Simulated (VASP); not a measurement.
# LiW3 (P4/mmm) in VASP: notebook

LiW3 is run at these levels: PBE; tasks: single point, relaxation of cell and atoms.

Everything below comes from runs of VASP 6.6.1. Logs are shortened: lines on timing, memory, paths and dates and some standing lists are left out, and cuts for length are marked.

## (1) The cell of the first run

It takes space group P4/mmm (No. 123, tetragonal). Conventional cell: a = 2.996 Å, b = 2.996 Å, c = 6.747 Å, α = 90.00°, β = 90.00°, γ = 90.00°. Within 3.1 Å of Li (site symmetry 4/mmm) lie 2 W at 2.36 Å and 4 Li at 3.00 Å. Within 2.7 Å of W (site symmetry 4mm) lie 5 W at 2.02 to 2.35 Å and 1 Li at 2.36 Å. W (site symmetry 4/mmm) has 12 W at 2.35 to 3.00 Å within 3.1 Å.

The cell was generated, and may not be a known phase.

## (2) Single point, PBE

Input file INCAR:

```
SYSTEM = LiW3
PREC = Accurate
ENCUT = 520
EDIFF = 1E-6
ISMEAR = 0
SIGMA = 0.1
LREAL = .False.
LASPH = .True.
NELM = 60
ALGO = Normal
ISIF = 2
LWAVE = .False.
LCHARG = .False.
GGA = PE
NBANDS = 30
```

Input file KPOINTS:

```
regular mesh
0
Gamma
  6 6 4
  0 0 0
```

Input file POSCAR:

```
LiW3
1.0
    2.9959521400      0.0000000000      0.0000000000
    0.0000000000      2.9959521400      0.0000000000
    0.0000000000      0.0000000000      6.7467253100
Li W
1 3
Direct
    0.5000000000      0.5000000000      0.0000000000
    0.5000000000      0.5000000000      0.6494944900
    0.5000000000      0.5000000000      0.3505055100
    0.0000000000      0.0000000000      0.5000000000
```

Potentials or basis: VASP PAW PBE potentials, release 64 (Li_sv, W_sv).

Command:

```sh
$ cat potpaw_PBE.64/Li_sv/POTCAR potpaw_PBE.64/W_sv/POTCAR > POTCAR
$ mpirun -np 1 vasp_std > vasp.out
```

OUTCAR:

```text
SYSTEM = LiW3
   PREC = Accurate
   ENCUT = 520
   EDIFF = 1E-6
   ISMEAR = 0
   LREAL = .False.
   LASPH = .True.
   NELM = 60
   ISIF = 2
   GGA = PE

 ion  position               nearest neighbor table
   1  0.500  0.500  0.000-   2 2.36   3 2.36
   2  0.500  0.500  0.649-   3 2.02   4 2.35   4 2.35   4 2.35   4 2.35   1 2.36
   3  0.500  0.500  0.351-   2 2.02   4 2.35   4 2.35   4 2.35   4 2.35   1 2.36
   4  0.000  0.000  0.500-   2 2.35   3 2.35   2 2.35   3 2.35   2 2.35   3 2.35   2 2.35   3 2.35

  LATTYP: Found a simple tetragonal cell.
 ALAT       =     2.9959521400
 C/A-ratio  =     2.2519469587

  Lattice vectors:

 A1 = (   2.9959521400,   0.0000000000,   0.0000000000)
 A2 = (   0.0000000000,   2.9959521400,   0.0000000000)
 A3 = (   0.0000000000,   0.0000000000,   6.7467253100)

Analysis of symmetry for initial positions (statically):
=====================================================================
 Subroutine PRICEL returns:
 Original cell was already a primitive cell.

 Routine SETGRP: Setting up the symmetry group for a
 simple tetragonal supercell.

 Subroutine GETGRP returns: Found 16 space group operations
 (whereof 16 operations were pure point group operations)
 out of a pool of 16 trial point group operations.

The static configuration has the point symmetry D_4h.

Analysis of symmetry for dynamics (positions and initial velocities):
=====================================================================
 Subroutine PRICEL returns:
 Original cell was already a primitive cell.

 Routine SETGRP: Setting up the symmetry group for a
 simple tetragonal supercell.

 Subroutine GETGRP returns: Found 16 space group operations
 (whereof 16 operations were pure point group operations)
 out of a pool of 16 trial point group operations.

The dynamic configuration has the point symmetry D_4h.

 Subroutine INISYM returns: Found 16 space group operations
 (whereof 16 operations are pure point group operations),
 and found     1 'primitive' translations

----------------------------------------------------------------------------------------

                                     Primitive cell

  volume of cell :      60.5568

  direct lattice vectors                    reciprocal lattice vectors
     2.995952140  0.000000000  0.000000000     0.333783703  0.000000000  0.000000000
     0.000000000  2.995952140  0.000000000     0.000000000  0.333783703  0.000000000
     0.000000000  0.000000000  6.746725310     0.000000000  0.000000000  0.148220056

  length of vectors
     2.995952140  2.995952140  6.746725310     0.333783703  0.333783703  0.148220056

  position of ions in fractional coordinates (direct lattice)
     0.500000000  0.500000000  0.000000000
     0.500000000  0.500000000  0.649494490
     0.500000000  0.500000000  0.350505510
     0.000000000  0.000000000  0.500000000

  ion indices of the primitive-cell ions
   primitive index   ion index
                 1           1
                 2           2
                 3           3
                 4           4

----------------------------------------------------------------------------------------

 KPOINTS: regular mesh

Automatic generation of k-mesh.
 Grid dimensions read from file:
 generate k-points for:    6    6    4

 Generating k-lattice:

  Cartesian coordinates                     Fractional coordinates (reciprocal lattice)
     0.055630617  0.000000000  0.000000000     0.166666667  0.000000000  0.000000000
     0.000000000  0.055630617  0.000000000     0.000000000  0.166666667  0.000000000
     0.000000000  0.000000000  0.037055014     0.000000000  0.000000000  0.250000000

  Length of vectors
     0.055630617  0.055630617  0.037055014

  Shift w.r.t. Gamma in fractional coordinates (k-lattice)
     0.000000000  0.000000000  0.000000000

 Subroutine IBZKPT returns following result:
 ===========================================

 Found     30 irreducible k-points:

 Following reciprocal coordinates:
            Coordinates               Weight
  0.000000  0.000000  0.000000      1.000000
  0.166667  0.000000  0.000000      4.000000
  0.333333  0.000000  0.000000      4.000000
  0.500000  0.000000  0.000000      2.000000
  0.166667  0.166667  0.000000      4.000000
  0.333333  0.166667  0.000000      8.000000
[... 16 lines left out ...]
  0.333333  0.000000  0.500000      4.000000
  0.500000  0.000000  0.500000      2.000000
 [... further k-points ...]
   k-points           NKPTS =     30   k-points in BZ     NKDIM =     30   number of bands    NBANDS=     30
   number of dos      NEDOS =    301   number of ions     NIONS =      4
   total plane-waves  NPLWV =  28800
   dimension x,y,z NGX =    24 NGY =   24 NGZ =   50
   dimension x,y,z NGXF=    48 NGYF=   48 NGZF=  100
   ions per type =               1   3
   NGX,Y,Z   is equivalent  to a cutoff of  13.32, 13.32, 12.32 a.u.
   NGXF,Y,Z  is equivalent  to a cutoff of  26.64, 26.64, 24.64 a.u.
 SYSTEM =  LiW3
   PREC   = accura    normal or accurate (medium, high low for compatibility)
   ISTART =      0    job   : 0-new  1-cont  2-samecut
   ICHARG =      2    charge: 1-file 2-atom 10-const
   ISPIN  =      1    spin polarized calculation?
   LNONCOLLINEAR =      F non collinear calculations
   LSORBIT =      F    spin-orbit coupling
   LASPH  =      T    aspherical Exc in radial PAW
   ENCUT  =  520.0 eV  38.22 Ry    6.18 a.u.   5.57  5.57 12.54*2*pi/ulx,y,z
   NELM   =     60;   NELMIN=  2; NELMDL= -5     # of ELM steps
   EDIFF  = 0.1E-05   stopping-criterion for ELM
   LREAL  =      F    real-space projection
[... 7 lines left out ...]
   TEBEG  =    0.0;   TEEND  =   0.0 temperature during run
   PSTRESS=    0.0 pullay stress
   NELECT =      45.0000    total number of electrons
   NUPDOWN=      -1.0000    fix difference up-down
   EMIN   =  10.00;   EMAX   =-10.00  energy-range for DOS
   EFERMI =   0.00;   METHOD = LEGACY
   ISMEAR =     0;   SIGMA  =   0.10  broadening in eV -4-tet -1-fermi 0-gaus
   EFERMI_NEDOS =   21; number of points for ismear=-14 and -15
   IALGO  =     38    algorithm
   IMIX   =      4    mixing-type and parameters
     AMIX     =   0.40;   BMIX     =  1.00
     AMIX_MAG =   1.60;   BMIX_MAG =  1.00
  volume/ion in A,a.u.               =      15.14       102.16
  Fermi-wavevector in a.u.,A,eV,Ry     =   1.482830  2.802143 29.916290  2.198785
  Thomas-Fermi vector in A             =   2.596567
   LORBIT       =      0    0 simple, 1 ext, 2 COOP (PROOUT), +10 PAW based schemes
   GGA     = PE    functional components
   LHFCALC =     F    Hartree Fock is set to
   AEXX    =    0.0000 exact exchange contribution
   IVDW    =     0    specifies the selected vdW correction
   LEPSILON=     F    determine dielectric tensor
   LRPA    =     F    only Hartree local field effects (RPA)
 non-spin polarized calculation
 Gauss-broadening in eV      SIGMA  =   0.10
  energy-cutoff  :      520.00
  volume of cell :       60.56
 maximum number of plane-waves:      1657
 NGX is ok and might be reduce to    24

 number of electron      45.0000000 magnetization

 Free energy of the ion-electron system (eV)
  ---------------------------------------------------
  ext. energy  EPLUGINS =         0.00000000
  ---------------------------------------------------
  free energy    TOTEN  =       -26.50813003 eV

  energy without entropy =      -26.48950512  energy(sigma->0) =      -26.49881757

 E-fermi :   9.4059     XC(G=0): -11.8652

 val. band max:        9.3913548220   @ k =   0.3333   0.1667   0.0000
 cond. band min:       9.4248293959   @ k =   0.1667   0.1667   0.2500
 fundamental gap:      0.0334745739
 Fermi energy:         9.4058685619

 k-point     1 :       0.0000    0.0000    0.0000
  band No.  band energies     occupation
      1     -65.2504      2.00000
      2     -64.0604      2.00000
      3     -64.0393      2.00000
      4     -37.7338      2.00000
      5     -31.7795      2.00000
      6     -30.6800      2.00000
[... 22 lines left out ...]
     29      13.3925      0.00000
     30      13.4257      0.00000

 k-point     2 :       0.1667    0.0000    0.0000
  band No.  band energies     occupation
      1     -65.1833      2.00000
      2     -64.1229      2.00000
      3     -64.0338      2.00000
      4     -37.7319      2.00000
      5     -31.9577      2.00000
      6     -30.4897      2.00000
[... 22 lines left out ...]
     29      13.5127      0.00000
     30      14.5233      0.00000

 k-point     3 :       0.3333    0.0000    0.0000
  band No.  band energies     occupation
      1     -65.0158      2.00000
      2     -64.2812      2.00000
      3     -64.0228      2.00000
      4     -37.7280      2.00000
      5     -32.2036      2.00000
      6     -29.9718      2.00000
[... 22 lines left out ...]
     29      13.8781      0.00000
     30      13.8824      0.00000

 k-point     4 :       0.5000    0.0000    0.0000
  band No.  band energies     occupation
      1     -64.8943      2.00000
      2     -64.3982      2.00000
      3     -64.0172      2.00000
      4     -37.7261      2.00000
      5     -32.2980      2.00000
      6     -30.1753      2.00000
[... 22 lines left out ...]
     29      14.1433      0.00000
     30      14.9459      0.00000

 k-point     5 :       0.1667    0.1667    0.0000
  band No.  band energies     occupation
      1     -65.1256      2.00000
      2     -64.1737      2.00000
      3     -64.0283      2.00000
      4     -37.7299      2.00000
      5     -31.9892      2.00000
      6     -30.9370      2.00000
[... 22 lines left out ...]
     29      13.7602      0.00000
     30      15.0640      0.00000
[... 526 lines left out ...]
     29      13.5017      0.00000
     30      15.2876      0.00000

 k-point    22 :       0.1667    0.0000    0.5000
  band No.  band energies     occupation
      1     -65.1833      2.00000
      2     -64.1228      2.00000
      3     -64.0338      2.00000
      4     -37.7305      2.00000
      5     -31.9638      2.00000
      6     -30.4897      2.00000
[... 22 lines left out ...]
     29      14.3826      0.00000
     30      15.0212      0.00000

 k-point    23 :       0.3333    0.0000    0.5000
  band No.  band energies     occupation
      1     -65.0158      2.00000
      2     -64.2812      2.00000
      3     -64.0228      2.00000
      4     -37.7266      2.00000
      5     -32.2093      2.00000
      6     -29.9718      2.00000
[... 22 lines left out ...]
     29      14.4945      0.00000
     30      14.6912      0.00000

 k-point    24 :       0.5000    0.0000    0.5000
  band No.  band energies     occupation
      1     -64.8943      2.00000
      2     -64.3982      2.00000
      3     -64.0172      2.00000
      4     -37.7247      2.00000
      5     -32.3036      2.00000
      6     -30.1754      2.00000
[... 22 lines left out ...]
     29      13.8307      0.00000
     30      15.1273      0.00000

 [... further k-points ...]

------------------------ aborting loop because EDIFF is reached ----------------------------------------

  FORCE on cell =-STRESS in cart. coord.  units (eV):
  Direction    XX          YY          ZZ          XY          YZ          ZX
  --------------------------------------------------------------------------------------
  -------------------------------------------------------------------------------------
  Total       47.2908336     47.2908336     55.0991087      0.0000000      0.0000000      0.0000000
  in kB     1251.1943683   1251.1943683   1457.7813344      0.0000000      0.0000000      0.0000000
  external PRESSURE =    1320.0566903 kB  Pullay stress =       0.0000000 kB

 VOLUME and BASIS-vectors are now :
 -----------------------------------------------------------------------------
  energy-cutoff  :      520.00
  volume of cell :       60.56
      direct lattice vectors                 reciprocal lattice vectors
     2.995952140  0.000000000  0.000000000     0.333783703  0.000000000  0.000000000
     0.000000000  2.995952140  0.000000000     0.000000000  0.333783703  0.000000000
     0.000000000  0.000000000  6.746725310     0.000000000  0.000000000  0.148220056

 POSITION                                       TOTAL-FORCE (eV/Angst)
 -----------------------------------------------------------------------------------
      1.49798      1.49798      0.00000         0.000000      0.000000      0.000000
      1.49798      1.49798      4.38196         0.000000      0.000000     22.453556
      1.49798      1.49798      2.36476        -0.000000     -0.000000    -22.453556
      0.00000      0.00000      3.37336         0.000000      0.000000      0.000000
 -----------------------------------------------------------------------------------
    total drift:                                0.000000     -0.000000      0.000000

  FREE ENERGIE OF THE ION-ELECTRON SYSTEM (eV)
  ---------------------------------------------------
  free  energy   TOTEN  =       -26.5081300260 eV

  energy  without entropy=      -26.4895051167  energy(sigma->0) =      -26.49881757
```

It took 66 s on 1 thread of Intel Xeon 8259CL, shared host; peak memory 0.19 GiB.

What came out:

| Quantity | Value |
| --- | --- |
| Free energy | -26.5081 eV |
| Largest force | 22.454 eV/Å |
| Band gap on the k mesh | zero (an odd number of electrons rules out a gap without spin polarisation) |

Forces on the atoms (eV/Å):
```
Li    0.000   0.000   0.000
W     0.000   0.000  22.454
W     0.000   0.000 -22.454
W     0.000   0.000   0.000
```

Caveat: the cutoff is under 1.25 times the usual one of these potentials, so pressure, stress and relaxed cells hold a basis-set (Pulay) error; atoms lie so close that the PAW spheres overlap strongly, which falsifies energies and pressures; spin-orbit coupling is left out, which moves the levels of the heavy elements; forces of over 1 eV/Å act on the atoms, so gaps and moduli don't describe the material at rest.

## (3) Relaxation of cell and atoms, PBE

Input file INCAR:

```
SYSTEM = LiW3
PREC = Accurate
ENCUT = 600
EDIFF = 1E-6
ISMEAR = 0
SIGMA = 0.1
LREAL = .False.
LASPH = .True.
NELM = 80
ALGO = Normal
ISIF = 3
LWAVE = .False.
LCHARG = .False.
GGA = PE
IBRION = 2
NSW = 90
EDIFFG = -0.04
```

Input file KPOINTS:

```
Automatic mesh
0
Gamma
  6 6 4
  0 0 0
```

POSCAR is that of step 2.

Potentials or basis: VASP PAW PBE potentials, release 64 (Li_sv, W_sv).

Command:

```sh
$ cat potpaw_PBE.64/Li_sv/POTCAR potpaw_PBE.64/W_sv/POTCAR > POTCAR
$ mpirun -np 1 vasp_std > vasp.out
```

Run time: 27 min. Hardware: 1 thread of Intel Xeon 8259CL, shared host; peak memory 0.22 GiB.

The run converged. Its results:

- Free energy: -36.5904 eV
- Relaxed volume: 20.00 Å³/atom
- Relaxed cell: a = 2.988 Å, b = 2.988 Å, c = 8.960 Å, α = 90.00°, β = 90.00°, γ = 90.00°
- Space group after relaxing (to 0.1 Å): P4/mmm (No. 123)
- Pressure after relaxing: 0.0 GPa
- Largest force after relaxing: 0.005 eV/Å
- Band gap on the k mesh: zero (an odd number of electrons rules out a gap without spin polarisation)

Forces in eV/Å, atoms in the order of the input:
```
Li   0.000  0.000  0.000
W    0.000  0.000 -0.005
W    0.000  0.000  0.005
W    0.000  0.000  0.000
```

Final structure:
```yaml
crystal:
  lattice:
    - [2.98820, 0.00000, 0.00000]
    - [0.00000, 2.98820, 0.00000]
    - [0.00000, 0.00000, 8.96008]
  atoms:
    - { symbol: Li, position: [0.50000, 0.50000, 0.00000] }
    - { symbol: W, position: [0.50000, 0.50000, 0.68347] }
    - { symbol: W, position: [0.50000, 0.50000, 0.31653] }
    - { symbol: W, position: [0.00000, 0.00000, 0.50000] }
```

Levels at points of the mesh, in eV from the Fermi level:
```
           k point  band 18  band 19  band 20  band 21  band 22  band 23  band 24  band 25  band 26  band 27
(0.00, 0.00, 0.00)    -2.78    -2.51    -1.27    -0.80    -0.80     0.19     0.70     0.83     0.83     2.61
(0.50, 0.00, 0.00)    -2.06    -1.85    -1.82    -1.53    -0.33     0.10     0.44     1.03     1.49     1.77
(0.50, 0.50, 0.00)    -3.00    -2.01    -2.01     1.11     1.58     1.58     2.45     2.57     2.57     3.92
(0.00, 0.00, 0.50)    -2.79    -2.24    -1.28    -0.81    -0.81     0.19     0.70     0.85     0.85     2.61
(0.50, 0.00, 0.50)    -2.07    -1.93    -1.82    -1.63     0.01     0.24     0.44     0.60     1.34     1.76
(0.50, 0.50, 0.50)    -3.01    -1.96    -1.96     1.15     1.15     1.29     2.26     3.37     3.37     3.97
```

Caveat: the cutoff is under 1.25 times the usual one of these potentials, so pressure, stress and relaxed cells hold a basis-set (Pulay) error; the volume moved by over 15 % at a fixed basis, so the end points are rough; spin-orbit coupling is left out, which moves the levels of the heavy elements.

The gap in the log of VASP goes by the Fermi energy; the results here count the filled bands.